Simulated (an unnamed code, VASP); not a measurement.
K: VASP beside the unnamed code

```
K
1.0
     4.65494    0.00000    0.00000
    -2.32747    4.03130    0.00000
     0.00000    0.00000    7.60152
K
2
Direct
  0.33333 0.66667 0.25000
  0.66667 0.33333 0.75000
```

Alike in both runs: task single point; functional PBEsol; k mesh 9 × 9 × 5; occupations fermi-dirac, width 0.1 eV; no spin polarisation.

```csv
,VASP,unnamed code
version,VASP 6.6.1,unnamed code
potentials or method,"VASP PAW PBE potentials, release 64 (K_sv)","plane waves (420 eV) with PAW, scalar-relativistic"
plane-wave cutoff (eV),520,420
valence electrons in the cell,18,18
```

|  | VASP | unnamed code | unnamed code less VASP |
| --- | --- | --- | --- |
| pressure (GPa) | 0.0 | 0.0 | +0.01 |

VASP's potentials were made for PBE, not for PBEsol, and the unnamed code warns of the same on its side. The functional is the same, so the differences come from potentials, cutoffs and numerics.

Run times:

- unnamed code: 1.7 s of wall time on 2 threads of an Arm Neoverse V1.

Each run was timed once on a shared host, so it is rough. A run may also have computed things that aren't shown. The unnamed code was a development build. These times show the scale of the cost.
